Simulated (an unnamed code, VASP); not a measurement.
MgO in VASP and in the unnamed code

```
Mg O
1.0
     0.00000    2.12450    2.12450
     2.12450    0.00000    2.12450
     2.12450    2.12450    0.00000
Mg O
1 1
Cartesian
  0.0000 0.0000 0.0000
  2.1245 2.1245 2.1245
```

Alike in both runs: task relaxation of cell and atoms; functional r2SCAN; k mesh 10 × 10 × 10; occupations gaussian, width 0.02 eV; no spin polarisation.

```csv
,VASP,unnamed code
version,VASP 6.6.1,unnamed code
potentials or method,"VASP PAW PBE potentials, release 64 (Mg_sv, O)","scalar-relativistic, plane waves, PAW"
plane-wave cutoff (eV),920,500
valence electrons in the cell,16,16
```

The unnamed code gave:

- gap on the k mesh at the Fermi level, each at its own relaxed structure (eV): 5.68
- relaxed volume (Å³/atom): 9.31
- relaxed length of the cell vector where the two differ most in proportion (Å): 2.975

Q: What did VASP give for the same quantities?

A: gap on the k mesh at the Fermi level, each at its own relaxed structure (eV): 5.67; relaxed volume (Å³/atom): 9.32; relaxed length of the cell vector where the two differ most in proportion (Å): 2.976.

VASP's potentials were made for PBE, not for r2SCAN.

Cost of the runs:

|  | VASP | unnamed code |
| --- | --- | --- |
| wall time | not given | 2.6 s |
| run on | 1 core | 4 threads |
| processor | Intel Xeon 6975P-C (Granite Rapids) | Arm Neoverse V2 |
| launch command | `mpirun -np 1 vasp_std > vasp.out` | `dft run input.yaml --threads 4 --pin off --max-ram 10240MiB --backend cpu --events-out ev --progress --plain --runs-dir out` |

Each time is that of a single run on a shared host, so it is rough. The unnamed code's time covers its whole relaxation, of 5 steps. The unnamed code was a development build.
